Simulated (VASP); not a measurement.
Input of a VASP 6.6.1 run:

The input INCAR:

```
PREC = Accurate
ENCUT = 520
EDIFF = 1E-6
ISMEAR = -1
SIGMA = 0.01
LREAL = Auto
LASPH = T
NELM = 60
ALGO = Normal
ISIF = 2
LWAVE = F
LCHARG = T
GGA = PE
LELF = T
LVHAR = T
NBANDS = 330
NELECT = 520.0
```

File KPOINTS:

```
Automatic mesh
0
Gamma
  1 1 1
```

POSCAR

```
Mg64O64F
1.0
    0.0000000000      8.5087624600      8.5087624600
    8.5087624600      0.0000000000      8.5087624600
    8.5087624600      8.5087624600      0.0000000000
Mg O F
64 64 1
Direct
    0.0012326704      0.0001812837     -0.0008692803
    0.0012337282      0.0001785806      0.2493733384
    0.0007859545      0.0005742903      0.4985753827
    0.0007849555      0.0005774048      0.7499830945
    0.0019659733      0.2460952471      0.0009261041
    0.0007811947      0.2493831518      0.2497654635
[... 121 lines left out ...]
    0.8747813839      0.8767455943      0.8744065938
    0.0629056814      0.5629041265      0.8120568100
```

Potentials or basis: VASP PAW PBE potentials, release 64 (Mg, O, F).

Command:

```bash
$ cat potpaw_PBE.64/Mg/POTCAR potpaw_PBE.64/O/POTCAR potpaw_PBE.64/F/POTCAR > POTCAR
$ mpirun -np 1 vasp_gam > vasp.out
```

Problem. Predict the largest force.

Solution. 0.022 eV/Å.

Caveat: the k points lie up to 0.64 Å⁻¹ apart; the cell carries a net charge on a neutralising background, which shifts energy and pressure.

Cost: the PBE single point behind this (129 atoms in its input) took 35 min on one MPI rank of AMD EPYC (Zen 3). The host was shared, so the time is rough.
